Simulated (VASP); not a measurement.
# PbF2 in VASP: notebook, part 4 of 4

VASP 6.6.1. Earlier steps stand in the parts before.

## 5. Single point, PBE (uniaxial x strain +1.9%)

INCAR reads:

```
  ALGO = Normal
  EDIFF = 1E-6
  ENCUT = 600
  GGA = PE
  GGA_COMPAT = False
  ISIF = 2
  ISMEAR = -1
  LASPH = True
  LCHARG = False
  LREAL = False
  LWAVE = False
  NBANDS = 21
  NELM = 120
  PREC = Accurate
  SIGMA = 0.02
```

KPOINTS reads:

```
k-points
0
Gamma
  8 8 8
```

POSCAR reads:

```
PbF2
1.0
    0.0000000000      2.9458082836      2.9458082836
    3.0011894793      0.0000000000      2.9458082836
    3.0011894793      2.9458082836      0.0000000000
Pb F
1 2
Direct
    0.0000000000      0.0000000000      0.0000000000
    0.2500000000      0.2500000000      0.2500000000
    0.7500000000      0.7500000000      0.7500000000
```

Potentials or basis: VASP PAW PBE potentials, release 64 (Pb_d, F).

The run is started by

```sh
cat potpaw_PBE.64/Pb_d/POTCAR potpaw_PBE.64/F/POTCAR > POTCAR
mpirun -np 1 vasp_std > vasp.out
```

OUTCAR:

```text
EDIFF = 1E-6
   ENCUT = 600
   GGA = PE
   ISIF = 2
   ISMEAR = -1
   LASPH = True
   LREAL = False
   NELM = 120
   PREC = Accurate

 ion  position               nearest neighbor table
   1  0.000  0.000  0.000-   3 2.57   2 2.57   3 2.57   2 2.57   3 2.57   2 2.57   2 2.57   3 2.57

   2  0.250  0.250  0.250-   1 2.57   1 2.57   1 2.57   1 2.57
   3  0.750  0.750  0.750-   1 2.57   1 2.57   1 2.57   1 2.57

  LATTYP: Found a body centered tetragonal cell.
 ALAT       =     4.1660020268
 C/A-ratio  =     1.4408007773

  Lattice vectors:

 A1 = (   3.0011894793,   0.0000000000,   2.9458082836)
 A2 = (   3.0011894793,   0.0000000000,  -2.9458082836)
 A3 = (  -3.0011894793,   2.9458082836,   0.0000000000)

Analysis of symmetry for initial positions (statically):
=====================================================================
 Subroutine PRICEL returns:
 Original cell was already a primitive cell.

 Routine SETGRP: Setting up the symmetry group for a
 body centered tetragonal supercell.

 Subroutine GETGRP returns: Found 16 space group operations
 (whereof 16 operations were pure point group operations)
 out of a pool of 16 trial point group operations.

The static configuration has the point symmetry D_4h.

Analysis of symmetry for dynamics (positions and initial velocities):
=====================================================================
 Subroutine PRICEL returns:
 Original cell was already a primitive cell.

 Routine SETGRP: Setting up the symmetry group for a
 body centered tetragonal supercell.

 Subroutine GETGRP returns: Found 16 space group operations
 (whereof 16 operations were pure point group operations)
 out of a pool of 16 trial point group operations.

[... 115 lines left out ...]
   EMIN   =  10.00;   EMAX   =-10.00  energy-range for DOS
   EFERMI =   0.00;   METHOD = LEGACY
   ISMEAR =    -1;   SIGMA  =   0.02  broadening in eV -4-tet -1-fermi 0-gaus
   EFERMI_NEDOS =   21; number of points for ismear=-14 and -15
   IALGO  =     38    algorithm
   IMIX   =      4    mixing-type and parameters
     AMIX     =   0.40;   BMIX     =  1.00
     AMIX_MAG =   1.60;   BMIX_MAG =  1.00
  volume/ion in A,a.u.               =      17.36       117.17
  Fermi-wavevector in a.u.,A,eV,Ry     =   1.331118  2.515449 24.107843  1.771876
  Thomas-Fermi vector in A             =   2.460154
   LORBIT       =      0    0 simple, 1 ext, 2 COOP (PROOUT), +10 PAW based schemes
   GGA     = PE    functional components
   LHFCALC =     F    Hartree Fock is set to
   AEXX    =    0.0000 exact exchange contribution
   IVDW    =     0    specifies the selected vdW correction
   LEPSILON=     F    determine dielectric tensor
   LRPA    =     F    only Hartree local field effects (RPA)
 non-spin polarized calculation
  energy-cutoff  :      600.00
  volume of cell :       52.09
 maximum number of plane-waves:      1760
 NGX is ok and might be reduce to    36

 number of electron      28.0000008 magnetization

 Free energy of the ion-electron system (eV)
  ---------------------------------------------------
  ext. energy  EPLUGINS =         0.00000000
  ---------------------------------------------------
  free energy    TOTEN  =       -14.33594646 eV

  energy without entropy =      -14.33594646  energy(sigma->0) =      -14.33594646

 E-fermi :   2.3320     XC(G=0):  -9.4039

 val. band max:        1.8996894593   @ k =  -0.2500   0.5000   0.2500
 cond. band min:       6.2770698359   @ k =   0.5000   0.5000   0.0000
 fundamental gap:      4.3773803766
 Fermi energy:         2.3319533896

 k-point     1 :       0.0000    0.0000    0.0000
  band No.  band energies     occupation
      1     -19.2107      2.00000
      2     -18.5914      2.00000
      3     -12.5642      2.00000
      4     -12.5509      2.00000
      5     -12.5509      2.00000
      6     -12.5020      2.00000
[... 565 lines left out ...]
     20      16.4263      0.00000
     21      18.1056      0.00000

 [... further k-points ...]

------------------------ aborting loop because EDIFF is reached ----------------------------------------

  FORCE on cell =-STRESS in cart. coord.  units (eV):
  Direction    XX          YY          ZZ          XY          YZ          ZX
  --------------------------------------------------------------------------------------
  -------------------------------------------------------------------------------------
  Total        0.5623045      0.8819547      0.8819547      0.0000000      0.0000000     -0.0000000
  in kB       17.2961628     27.1284194     27.1284194      0.0000000      0.0000000     -0.0000000
  external PRESSURE =      23.8510005 kB  Pullay stress =       0.0000000 kB

 VOLUME and BASIS-vectors are now :
 -----------------------------------------------------------------------------
  energy-cutoff  :      600.00
  volume of cell :       52.09
      direct lattice vectors                 reciprocal lattice vectors
     0.000000000  2.945808284  2.945808284    -0.166600611  0.169732702  0.169732702
     3.001189479  0.000000000  2.945808284     0.166600611 -0.169732702  0.169732702
     3.001189479  2.945808284  0.000000000     0.166600611  0.169732702 -0.169732702

 POSITION                                       TOTAL-FORCE (eV/Angst)
 -----------------------------------------------------------------------------------
      0.00000      0.00000      0.00000         0.000000      0.000000     -0.000000
      1.50059      1.47290      1.47290         0.000000      0.000000      0.000000
      4.50178      4.41871      4.41871        -0.000000     -0.000000     -0.000000
 -----------------------------------------------------------------------------------
    total drift:                                0.000000      0.000000      0.000000

  FREE ENERGIE OF THE ION-ELECTRON SYSTEM (eV)
  ---------------------------------------------------
  free  energy   TOTEN  =       -14.3359464582 eV

  energy  without entropy=      -14.3359464581  energy(sigma->0) =      -14.33594646
```

Run time: 1.7 min. Hardware: 1 thread of Oxide Virtual Turin-like, shared host; peak memory 0.21 GiB.

What came out:

```
Free energy            : -14.3359 eV
Pressure               : 2.4 GPa
Band gap on the k mesh : 4.38 eV (least direct gap 4.54 eV)
```

Stress tensor (GPa, compression positive):
```
1.73 0.00 0.00
0.00 2.71 0.00
0.00 0.00 2.71
```

Levels at points of the mesh, in eV from the valence-band top:
```csv
k point,band 10,band 11,band 12,band 13,band 14,band 15,band 16,band 17,band 18,band 19
"(0.00, 0.00, 0.00)",-2.50,-2.46,-2.08,-1.95,-1.95,6.73,6.73,6.82,10.62,14.95
"(0.50, 0.00, 0.00)",-2.72,-2.67,-2.17,-2.15,-0.05,5.00,7.64,7.67,13.20,13.65
"(0.50, 0.50, 0.00)",-3.57,-1.62,-1.54,-1.53,-0.20,4.38,7.80,7.94,8.95,14.24
"(0.00, 0.50, 0.50)",-3.54,-1.62,-1.55,-1.55,-0.10,4.44,7.89,7.89,8.94,14.07
```

Caveat: the cell differs from its parent crystal (uniaxial x strain +1.9%); spin-orbit coupling is left out, which moves the levels of the heavy elements.

## 6. The runs side by side

```csv
level,cell,cutoff (eV),smearing,gap on the mesh (eV),pressure (GPa)
PBE,"a = 4.166 Å, angles 60.0°, 3 atoms",600,fermi-dirac 0.02 eV,4.41,3.9
r2SCAN,"a = 4.166 Å, angles 60.0°, 3 atoms",660,gaussian 0.01 eV,4.93,1.1
PBE,"a = 4.174, b = 4.166 Å, angles 60.1, 59.9, 60.1°, 3 atoms",600,fermi-dirac 0.02 eV,4.41,3.6
PBE,"a = 4.166, b = 4.205, c = 4.205 Å, angles 59.4, 60.3, 60.3°, 3 atoms",600,fermi-dirac 0.02 eV,4.38,2.4
```

Alike in all rows: task single point; potentials or basis VASP PAW PBE potentials, release 64 (Pb_d, F); no spin polarisation; k mesh 8 × 8 × 8.

Caveats: spin-orbit coupling is left out, which moves the levels of the heavy elements; the cell stands under pressure (at least some runs); the PAW data sets were made with another functional, which shifts forces and pressure a little (at least some runs).

Absolute energies hang on the potentials; compare differences alone.
